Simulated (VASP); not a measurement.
# Ga2SbN3 (P4mm) in VASP: relaxation of cell and atoms with PBE

Aim: the relaxation of cell and atoms of Ga2SbN3 with PBE.

All numbers are computed with VASP 6.6.1; they aren't measurements. Logs are shortened: lines on timing, memory, paths and dates and some standing lists are left out, and cuts for length are marked.

## 1. The cell of the first run

It takes space group P4mm (No. 99, tetragonal). The conventional cell has a = 4.231 Å, b = 4.231 Å, c = 5.765 Å, α = 90.00°, β = 90.00°, γ = 90.00°. Within 3.0 Å of Ga (site symmetry 2mm) lie 2 Sb at 2.20 Å and 3 N at 2.46 to 2.77 Å and 4 Ga at 2.99 Å. Within 2.9 Å of Sb (site symmetry 4mm) lie 4 Ga at 2.20 Å and 5 N at 2.40 to 2.81 Å. N (site symmetry 2mm) has 2 Ga at 2.46 to 3.30 Å and 6 N at 2.60 to 2.99 Å and 2 Sb at 2.81 Å within 3.4 Å. Within 3.2 Å of N (site symmetry 4mm) lie 1 Sb at 2.40 Å and 4 N at 2.60 Å and 4 Ga at 2.77 Å.

The cell was generated, and may not be a known phase.

## 2. Relaxation of cell and atoms, PBE

Contents of INCAR:

```
PREC = Accurate ; ENCUT = 600
EDIFF = 1E-7 ; ISMEAR = 0
SIGMA = 0.15 ; LREAL = F
LASPH = T ; NELM = 120
ALGO = Normal ; ISIF = 3
LWAVE = F ; LCHARG = F
GGA = PE ; IBRION = 2
NSW = 36 ; EDIFFG = -0.08
GGA_COMPAT = F ; NELMIN = 4
```

Contents of KPOINTS:

```
Automatic mesh
0
Gamma
  3 3 2
```

Contents of POSCAR:

```
Ga2SbN3
1.0
    4.2311999100      0.0000000000      0.0000000000
    0.0000000000      4.2311999100      0.0000000000
    0.0000000000      0.0000000000      5.7646967400
Ga Sb N
2 1 3
Direct
    0.5000000000      0.0000000000      0.9073079700
    0.0000000000      0.5000000000      0.9073079700
    0.0000000000      0.0000000000      0.8018931300
    0.5000000000      0.0000000000      0.4806180600
    0.0000000000      0.5000000000      0.4806180600
    0.0000000000      0.0000000000      0.2177678600
```

Potentials or basis: VASP PAW PBE potentials, release 64 (Ga_d, Sb, N).

Run with:

```bash
cat potpaw_PBE.64/Ga_d/POTCAR potpaw_PBE.64/Sb/POTCAR potpaw_PBE.64/N/POTCAR > POTCAR
mpirun -np 1 vasp_std > vasp.out
```

OUTCAR:

```text
PREC = Accurate
   ENCUT = 600
   EDIFF = 1E-7
   ISMEAR = 0
   LREAL = F
   LASPH = T
   NELM = 120
   ISIF = 3
   GGA = PE
   IBRION = 2
   NSW = 36
   EDIFFG = -0.08
   NELMIN = 4

 ion  position               nearest neighbor table
   1  0.500  0.000  0.907-   3 2.20   3 2.20
   2  0.000  0.500  0.907-   3 2.20   3 2.20
   3  0.000  0.000  0.802-   1 2.20   2 2.20   2 2.20   1 2.20   6 2.40
   4  0.500  0.000  0.481-
   5  0.000  0.500  0.481-
   6  0.000  0.000  0.218-   3 2.40

  LATTYP: Found a simple tetragonal cell.
 ALAT       =     4.2311999100
 C/A-ratio  =     1.3624259932

  Lattice vectors:

 A1 = (   4.2311999100,   0.0000000000,   0.0000000000)
 A2 = (   0.0000000000,   4.2311999100,   0.0000000000)
 A3 = (   0.0000000000,   0.0000000000,   5.7646967400)

Analysis of symmetry for initial positions (statically):
=====================================================================
 Subroutine PRICEL returns:
 Original cell was already a primitive cell.

 Routine SETGRP: Setting up the symmetry group for a
 simple tetragonal supercell.

 Subroutine GETGRP returns: Found  8 space group operations
 (whereof  8 operations were pure point group operations)
 out of a pool of 16 trial point group operations.

The static configuration has the point symmetry C_4v.

Analysis of symmetry for dynamics (positions and initial velocities):
=====================================================================
 Subroutine PRICEL returns:
 Original cell was already a primitive cell.

 Routine SETGRP: Setting up the symmetry group for a
 simple tetragonal supercell.

 Subroutine GETGRP returns: Found  8 space group operations
 (whereof  8 operations were pure point group operations)
 out of a pool of 16 trial point group operations.

The dynamic configuration has the point symmetry C_4v.

 Subroutine INISYM returns: Found  8 space group operations
 (whereof  8 operations are pure point group operations),
 and found     1 'primitive' translations

----------------------------------------------------------------------------------------

                                     Primitive cell

  volume of cell :     103.2057

  direct lattice vectors                    reciprocal lattice vectors
     4.231199910  0.000000000  0.000000000     0.236339578  0.000000000  0.000000000
     0.000000000  4.231199910  0.000000000     0.000000000  0.236339578  0.000000000
     0.000000000  0.000000000  5.764696740     0.000000000  0.000000000  0.173469663

  length of vectors
     4.231199910  4.231199910  5.764696740     0.236339578  0.236339578  0.173469663

  position of ions in fractional coordinates (direct lattice)
     0.500000000  0.000000000  0.907307970
     0.000000000  0.500000000  0.907307970
     0.000000000  0.000000000  0.801893130
     0.500000000  0.000000000  0.480618060
     0.000000000  0.500000000  0.480618060
     0.000000000  0.000000000  0.217767860

  ion indices of the primitive-cell ions
   primitive index   ion index
                 1           1
                 2           2
                 3           3
                 4           4
                 5           5
                 6           6

----------------------------------------------------------------------------------------

 KPOINTS: Automatic mesh

Automatic generation of k-mesh.
 Grid dimensions read from file:
 generate k-points for:    3    3    2

 Generating k-lattice:

  Cartesian coordinates                     Fractional coordinates (reciprocal lattice)
     0.078779859  0.000000000  0.000000000     0.333333333  0.000000000  0.000000000
     0.000000000  0.078779859  0.000000000     0.000000000  0.333333333  0.000000000
     0.000000000  0.000000000  0.086734831     0.000000000  0.000000000  0.500000000

  Length of vectors
     0.078779859  0.078779859  0.086734831

  Shift w.r.t. Gamma in fractional coordinates (k-lattice)
     0.000000000  0.000000000  0.000000000

 Subroutine IBZKPT returns following result:
 ===========================================

 Found      6 irreducible k-points:

 Following reciprocal coordinates:
            Coordinates               Weight
  0.000000  0.000000  0.000000      1.000000
  0.333333  0.000000  0.000000      4.000000
  0.333333  0.333333  0.000000      4.000000
  0.000000  0.000000  0.500000      1.000000
  0.333333  0.000000  0.500000      4.000000
  0.333333  0.333333  0.500000      4.000000
   k-points           NKPTS =      6   k-points in BZ     NKDIM =      6   number of bands    NBANDS=     27
   number of dos      NEDOS =    301   number of ions     NIONS =      6
   total plane-waves  NPLWV =  62208
   dimension x,y,z NGX =    36 NGY =   36 NGZ =   48
   dimension x,y,z NGXF=    72 NGYF=   72 NGZF=   96
   ions per type =               2   1   3
   NGX,Y,Z   is equivalent  to a cutoff of  14.14, 14.14, 13.84 a.u.
   NGXF,Y,Z  is equivalent  to a cutoff of  28.29, 28.29, 27.69 a.u.
 SYSTEM =  unknown system
   PREC   = accura    normal or accurate (medium, high low for compatibility)
   ISTART =      0    job   : 0-new  1-cont  2-samecut
   ICHARG =      2    charge: 1-file 2-atom 10-const
   ISPIN  =      1    spin polarized calculation?
   LNONCOLLINEAR =      F non collinear calculations
   LSORBIT =      F    spin-orbit coupling
   LASPH  =      T    aspherical Exc in radial PAW
   ENCUT  =  600.0 eV  44.10 Ry    6.64 a.u.   8.45  8.45 11.51*2*pi/ulx,y,z
   NELM   =    120;   NELMIN=  4; NELMDL= -5     # of ELM steps
   EDIFF  = 0.1E-06   stopping-criterion for ELM
   LREAL  =      F    real-space projection
   EDIFFG = -.8E-01   stopping-criterion for IOM
   NSW    =     36    number of steps for IOM
   IBRION =      2    ionic relax: 0-MD 1-quasi-New 2-CG
   NFREE  =      1    steps in history (QN), initial steepest desc. (CG)
   ISIF   =      3    stress and relaxation
   ISYM   =      2    0-nonsym 1-usesym 2-fastsym
   POTIM  = 0.5000    time-step for ionic-motion
   TEBEG  =    0.0;   TEEND  =   0.0 temperature during run
   PSTRESS=    0.0 pullay stress
   NELECT =      46.0000    total number of electrons
   NUPDOWN=      -1.0000    fix difference up-down
   EMIN   =  10.00;   EMAX   =-10.00  energy-range for DOS
   EFERMI =   0.00;   METHOD = LEGACY
   ISMEAR =     0;   SIGMA  =   0.15  broadening in eV -4-tet -1-fermi 0-gaus
   EFERMI_NEDOS =   21; number of points for ismear=-14 and -15
   IALGO  =     38    algorithm
   IMIX   =      4    mixing-type and parameters
     AMIX     =   0.40;   BMIX     =  1.00
     AMIX_MAG =   1.60;   BMIX_MAG =  1.00
  volume/ion in A,a.u.               =      17.20       116.08
  Fermi-wavevector in a.u.,A,eV,Ry     =   1.250527  2.363153 21.277018  1.563817
  Thomas-Fermi vector in A             =   2.384517
   LORBIT       =      0    0 simple, 1 ext, 2 COOP (PROOUT), +10 PAW based schemes
   GGA     = PE    functional components
   LHFCALC =     F    Hartree Fock is set to
   AEXX    =    0.0000 exact exchange contribution
   IVDW    =     0    specifies the selected vdW correction
   LEPSILON=     F    determine dielectric tensor
   LRPA    =     F    only Hartree local field effects (RPA)
 conjugate gradient relaxation of ions
 non-spin polarized calculation
 Gauss-broadening in eV      SIGMA  =   0.15
  energy-cutoff  :      600.00
  volume of cell :      103.21
 maximum number of plane-waves:      3476
 NGX is ok and might be reduce to    36

--------------------------------------- Ionic step        1  -------------------------------------------

 number of electron      46.0000000 magnetization

 Free energy of the ion-electron system (eV)
  ---------------------------------------------------
  ext. energy  EPLUGINS =         0.00000000
  ---------------------------------------------------
  free energy    TOTEN  =       -15.07196677 eV

  energy without entropy =      -15.01504574  energy(sigma->0) =      -15.04350626

------------------------ aborting loop because EDIFF is reached ----------------------------------------

  FORCE on cell =-STRESS in cart. coord.  units (eV):
  Direction    XX          YY          ZZ          XY          YZ          ZX
  --------------------------------------------------------------------------------------
  -------------------------------------------------------------------------------------
  Total       22.5266237     22.5266237     -6.4326157      0.0000000      0.0000000      0.0000000
  in kB      349.7060394    349.7060394    -99.8607063      0.0000000      0.0000000      0.0000000
  external PRESSURE =     199.8504575 kB  Pullay stress =       0.0000000 kB
[... 101 lines left out ...]
  FREE ENERGIE OF THE ION-ELECTRON SYSTEM (eV)
  ---------------------------------------------------
  free  energy   TOTEN  =       -20.0968263691 eV

  energy  without entropy=      -19.9838288442  energy(sigma->0) =      -20.04032761

 E-fermi :   3.5688     XC(G=0):  -9.3575

 val. band max:        3.3137517318   @ k =   0.3333   0.3333   0.5000
 cond. band min:       3.6087367742   @ k =   0.3333   0.3333   0.0000
 fundamental gap:      0.2949850423
 Fermi energy:         3.5688425853

 k-point     1 :       0.0000    0.0000    0.0000
  band No.  band energies     occupation
      1     -12.8347      2.00000
      2     -11.6272      2.00000
      3     -11.5911      2.00000
      4     -11.0412      2.00000
      5     -11.0049      2.00000
      6     -10.9833      2.00000
[... 169 lines left out ...]
     26       5.2293      0.00000
     27       6.9617      0.00000

 E-fermi :   4.2399     XC(G=0):  -9.6155

 val. band max:        3.7695301902   @ k =   0.3333   0.3333   0.5000
 cond. band min:       4.2787961411   @ k =   0.3333   0.0000   0.0000
 fundamental gap:      0.5092659509
 Fermi energy:         4.2398567057

 k-point     1 :       0.0000    0.0000    0.0000
  band No.  band energies     occupation
      1     -12.5899      2.00000
      2     -11.1832      2.00000
      3     -11.1621      2.00000
      4     -10.5903      2.00000
      5     -10.5415      2.00000
      6     -10.5173      2.00000
[... 169 lines left out ...]
     26       6.0281      0.00000
     27       7.5670      0.00000

[... ionic steps 4 to 22 ...]

--------------------------------------- Ionic step       23  -------------------------------------------

 number of electron      46.0000028 magnetization

------------------------ aborting loop because EDIFF is reached ----------------------------------------

  FORCE on cell =-STRESS in cart. coord.  units (eV):
  Direction    XX          YY          ZZ          XY          YZ          ZX
  --------------------------------------------------------------------------------------
  -------------------------------------------------------------------------------------
  Total        0.0923395      0.0923395     -0.0024268      0.0000000      0.0000000      0.0000000
  in kB        1.7241226      1.7241226     -0.0453127      0.0000000      0.0000000      0.0000000
  external PRESSURE =       1.1343108 kB  Pullay stress =       0.0000000 kB
[... 65 lines left out ...]
  energy  without entropy=      -31.2703995770  energy(sigma->0) =      -31.27980884

--------------------------------------- Ionic step       25  -------------------------------------------

 number of electron      46.0000028 magnetization

 Free energy of the ion-electron system (eV)
  ---------------------------------------------------
  ext. energy  EPLUGINS =         0.00000000
  ---------------------------------------------------
  free energy    TOTEN  =       -31.28998251 eV

  energy without entropy =      -31.27124135  energy(sigma->0) =      -31.28061193

 E-fermi :   5.8061     XC(G=0): -10.7511

 val. band max:        5.7460690228   @ k =   0.0000   0.0000   0.0000
 cond. band min:       7.0362406393   @ k =   0.3333   0.0000   0.0000
 fundamental gap:      1.2901716165
 Fermi energy:         5.8061438452

 k-point     1 :       0.0000    0.0000    0.0000
  band No.  band energies     occupation
      1     -11.8216      2.00000
      2      -9.5824      2.00000
      3      -9.3409      2.00000
      4      -8.7829      2.00000
      5      -8.6541      2.00000
      6      -8.6044      2.00000
[... 202 lines left out ...]
  FREE ENERGIE OF THE ION-ELECTRON SYSTEM (eV)
  ---------------------------------------------------
  free  energy   TOTEN  =       -31.2899825069 eV

  energy  without entropy=      -31.2712413495  energy(sigma->0) =      -31.28061193

 reached required accuracy - stopping structural energy minimisation
```

Run time: 7.3 min. Hardware: 1 thread of Intel Xeon 8481C, shared host; peak memory 0.27 GiB.

What came out:

- Free energy: -31.2900 eV
- Relaxed volume: 14.31 Å³/atom
- Relaxed cell: a = 4.574 Å, b = 4.574 Å, c = 4.103 Å, α = 90.00°, β = 90.00°, γ = 90.00°
- Space group after relaxing (to 0.1 Å): P4/mmm (No. 123)
- Pressure after relaxing: 0.1 GPa
- Largest force after relaxing: 0.053 eV/Å
- Band gap on the k mesh: zero (bands 23 and 24 overlap by 3.00 eV)

Forces in eV/Å, atoms in the order of the input:
```
Ga   0.000  0.000  0.009
Ga   0.000  0.000  0.009
Sb   0.000  0.000  0.023
N    0.000  0.000 -0.047
N    0.000  0.000 -0.047
N    0.000  0.000  0.053
```

Final structure:
```yaml
crystal:
  lattice:
    - [4.57431, 0.00000, 0.00000]
    - [0.00000, 4.57431, 0.00000]
    - [0.00000, 0.00000, 4.10252]
  atoms:
    - { symbol: Ga, position: [0.50000, 0.00000, 0.04921] }
    - { symbol: Ga, position: [0.00000, 0.50000, 0.04921] }
    - { symbol: Sb, position: [0.00000, 0.00000, 0.54858] }
    - { symbol: N, position: [0.50000, 0.00000, 0.55003] }
    - { symbol: N, position: [0.00000, 0.50000, 0.55003] }
    - { symbol: N, position: [0.00000, 0.00000, 0.04846] }
```

Levels at points of the mesh, in eV from the Fermi level:
```
           k point  band 21  band 22  band 23  band 24  band 25  band 26
(0.00, 0.00, 0.00)    -2.80    -2.23    -1.18    -1.18    -0.06     5.19
(0.00, 0.00, 0.50)    -0.64    -0.64     1.61     2.10     3.65     3.65
```

Caveat: the k points lie up to 0.77 Å⁻¹ apart in the final cell, too coarse for converged energies and pressures of a metal; the volume moved by over 15 % at a fixed basis, so the end points are rough; spin-orbit coupling is left out, which moves the levels of the heavy elements; the relaxation stopped at a loose force limit of 0.08 eV/Å, so its end isn't a converged minimum.

The gap in the log of VASP goes by the Fermi energy; the results here count the filled bands.